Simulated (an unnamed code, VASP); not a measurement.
# One calculation of SnO, two programs

The input INCAR:

```
SYSTEM = SnO
ALGO = Normal ; EDIFF = 1E-7
EDIFFG = -0.04 ; ENCUT = 1340
GGA = PE ; GGA_COMPAT = .FALSE.
IBRION = 2 ; ISIF = 3
ISMEAR = 0 ; LASPH = .TRUE.
LCHARG = .FALSE. ; LREAL = .FALSE.
LWAVE = .FALSE. ; NELM = 120
NELMIN = 4 ; NSW = 90
PREC = Accurate ; SIGMA = 0.1
```

File KPOINTS:

```
k-points
0
G
  4 4 4
  0 0 0
```

File POSCAR:

```
SnO
1.0
    3.8020000500      0.0000000000      0.0000000000
    0.0000000000      3.8020000500      0.0000000000
    0.0000000000      0.0000000000      4.8359999700
Sn O
2 2
Direct
    0.0000000000      0.5000000000      0.2385000000
    0.5000000000      0.0000000000      0.7615000000
    0.0000000000      0.0000000000      0.0000000000
    0.5000000000      0.5000000000      0.0000000000
```

Input for the unnamed code:

```yaml
crystal:
  lattice:
    - [3.80200005, 0.0, 0.0]
    - [0.0, 3.80200005, 0.0]
    - [0.0, 0.0, 4.83599997]
  atoms:
    - { symbol: Sn, position: [0.0, 0.5, 0.2385] }
    - { symbol: Sn, position: [0.5, 0.0, 0.7615] }
    - { symbol: O, position: [0.0, 0.0, 0.0] }
    - { symbol: O, position: [0.5, 0.5, 0.0] }
basis:
  ecutwfc: 420
kpoints:
  mp_grid: { grid: [4, 4, 4] }
hamiltonian:
  xc: pbe
scf:
  occupations: { method: gaussian, width: 0.1 }
  lower_state_search: "off"
output:
  forces: true
  stress: true
  eigenvalues: true
relax:
  adjacent_minimum: "off"
  f_tol: 0.04
  max_steps: 70
  cell: { stress_tol: 0.4 }
```

Alike in both runs: task relaxation of cell and atoms; functional PBE; k mesh 4 × 4 × 4; occupations gaussian, width 0.1 eV; no spin polarisation.

```csv
,VASP,unnamed code
version,VASP 6.6.1,unnamed code
potentials or method,"VASP PAW PBE potentials, release 64 (Sn_d, O_h)","scalar-relativistic, plane waves, PAW"
plane-wave cutoff (eV),1340,420
valence electrons in the cell,40,40
```

The unnamed code gave:

| Property | Result |
| --- | --- |
| gap on the k mesh at the Fermi level, each at its own relaxed structure (eV) | 0.48 |
| relaxed volume (Å³/atom) | 18.89 |
| relaxed length of the cell vector where the two differ most in proportion (Å) | 5.048 |

Task: What did VASP give for the same quantities?

Result: gap on the k mesh at the Fermi level, each at its own relaxed structure (eV): 0.43; relaxed volume (Å³/atom): 18.73; relaxed length of the cell vector where the two differ most in proportion (Å): 4.984.

Run times:

|  | unnamed code | VASP |
| --- | --- | --- |
| wall time | 8.4 s | not given |
| run on | 1 thread | 1 core |
| processor | Intel Xeon 6975P-C (Granite Rapids) | AMD EPYC 9R45 (Zen 5) |
| launch command | `dft run input.yaml --threads 1 --pin off --max-ram 2560MiB --backend cpu --events-out ev --progress --plain --runs-dir out` | `mpirun -np 1 vasp_std > vasp.out` |

Each time is that of a single run on a host shared with other jobs, which can slow it. The unnamed code's time covers its whole relaxation, of 7 steps. The unnamed code was a development build. These times show the scale of the cost.
